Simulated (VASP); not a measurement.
# SbH: single point with PBE

Crystal: SbH.

```
Sb H
1.0
     5.27397    0.00000    0.00000
    -2.63698    4.56739    0.00000
     0.00000    0.00000    5.15580
Sb H
2 2
Direct
  0.33333 0.66667 0.99224
  0.66667 0.33333 0.00776
  0.33333 0.66667 0.32735
  0.66667 0.33333 0.67265
```

```yaml
Program: VASP 6.6.1
Task: single point
Functional: PBE
Potentials_or_basis: VASP PAW PBE potentials, release 64 (Sb, H)
Cutoff: 500 eV
k_mesh: 5 × 5 × 3
Occupations: fermi-dirac, width 0.1 eV
Spin: no spin polarisation
Dipole_correction: no
Further_INCAR_settings: ALGO = Normal; EDIFF = 1e-06; NBANDS = 14
```

```
Pressure               : 0.1 GPa
Largest force          : 0.111 eV/Å
Band gap on the k mesh : 1.47 eV (least direct gap 1.83 eV)
```

Forces in eV/Å, atoms in the order of the input:
```
Sb   0.000  0.000 -0.111
Sb   0.000  0.000  0.111
H    0.000  0.000  0.097
H    0.000  0.000 -0.097
```

Stress tensor (GPa, compression positive):
```
-0.04  0.00  0.00
 0.00 -0.04  0.00
 0.00  0.00  0.39
```

Levels at points of the mesh, in eV from the valence-band top:
```tsv
k point	band 3	band 4	band 5	band 6	band 7	band 8	band 9	band 10
(0.00, 0.00, 0.00)	-3.06	-2.25	-2.15	-2.15	1.47	1.47	2.33	3.98
```

Wall time 15 s on 1 thread of Intel(R) Xeon(R) Processor (Emerald Rapids), on a shared host, peak memory 0.23 GiB.

Caveat: spin-orbit coupling is left out, which moves the levels of the heavy elements. A k mesh can miss the band edges.
